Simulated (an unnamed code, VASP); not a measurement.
## N: VASP beside the unnamed code

```
CELL_PARAMETERS angstrom
4.43196 0.00000 0.00000
0.00000 4.43196 0.00000
0.00000 0.00000 5.75408
ATOMIC_POSITIONS crystal
N 0.91227 0.91227 0.00000
N 0.58773 0.41227 0.50000
N 0.08773 0.08773 0.00000
N 0.41227 0.58773 0.50000
```

Alike in both runs: functional PBEsol; k mesh 10 × 10 × 8; occupations fermi-dirac, width 0.1 eV; no spin polarisation.

The unnamed code relaxed the structure, and its values are those at the end. VASP's run is a single point on that final structure, the one shown.

```csv
,VASP,unnamed code
version,VASP 6.6.1,unnamed code
potentials or method,"VASP PAW PBE potentials, release 64 (N)","PAW with the unnamed code's default frozen-core files, scalar-relativistic"
plane-wave cutoff (eV),520,420
valence electrons in the cell,20,20
```

```tsv
	VASP	unnamed code	unnamed code less VASP
gap on the k mesh at the Fermi level (eV)	7.33	7.38	+0.045
pressure (GPa)	1.8	0.0	-1.75
rms of the force components (eV/Å)	1.080	0.000	-1.0800
```

VASP's potentials were made for PBE, not for PBEsol. With one functional, cell and mesh, what is left measures potentials, basis and numerics.

Noted on VASP's run: the standard files for N, O and F lose accuracy on very short bonds.

Run times:

- unnamed code: 22 s of wall time on 2 threads of an AMD EPYC 9R45 (Zen 5), started by `dft run input.yaml --threads 2 --pin off --max-ram 5120MiB --backend cpu --events-out ev --progress --plain --runs-dir out`.

Each time is that of a single run on a host shared with other jobs, which can slow it. The unnamed code's time covers its whole relaxation, of 22 steps. The unnamed code was a development build.
